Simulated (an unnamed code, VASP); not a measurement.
## Two plane-wave programs on SnO

```
CELL_PARAMETERS angstrom
3.67150 0.00000 0.00000
0.00000 3.67150 0.00000
0.00000 0.00000 4.17990
ATOMIC_POSITIONS crystal
Sn 0.00000 0.50000 0.24253
Sn 0.50000 0.00000 0.75747
O 0.00000 0.00000 0.00000
O 0.50000 0.50000 0.00000
```

Alike in both runs: task single point; functional PBEsol; k mesh 10 × 10 × 8; occupations gaussian, width 0.15 eV; no spin polarisation.

|  | VASP | unnamed code |
| --- | --- | --- |
| version | VASP 6.6.1 | unnamed code |
| potentials or method | VASP PAW PBE potentials, release 64 (Sn_d, O) | scalar-relativistic, plane waves, PAW |
| plane-wave cutoff (eV) | 520 | 520 |
| valence electrons in the cell | 40 | 40 |

```csv
,VASP,unnamed code,unnamed code less VASP
gap on the k mesh at the Fermi level (eV),none,none,-
pressure (GPa),27.4,26.8,-0.60
"traceless stress, the component that is largest in VASP (GPa)",-0.68,-0.56,+0.113
rms of the force components (eV/Å),1.438,1.385,-0.0531
```

VASP's potentials were made for PBE, not for PBEsol. Atom by atom the forces differ by 0.053 eV/Å (rms over components). A gap of «none» marks a metal or a gap that the smearing closes.

How long it took:

|  | VASP | unnamed code |
| --- | --- | --- |
| wall time | not given | 9.4 s |
| run on | 1 core | 1 thread |
| processor | AMD EPYC 7R13 (Zen 3) | Intel Xeon Platinum 8259CL (Skylake/Cascade Lake) |
| launch command | `mpirun -np 1 vasp_std > vasp.out` | `dft run input.yaml --threads 1 --pin off --max-ram 2048MiB --backend cpu --events-out ev --progress --plain --runs-dir out` |

Each run was timed once on a host shared with other jobs, which can slow it. A run may also have computed things that aren't shown. The unnamed code was a development build. These times show the scale of the cost.
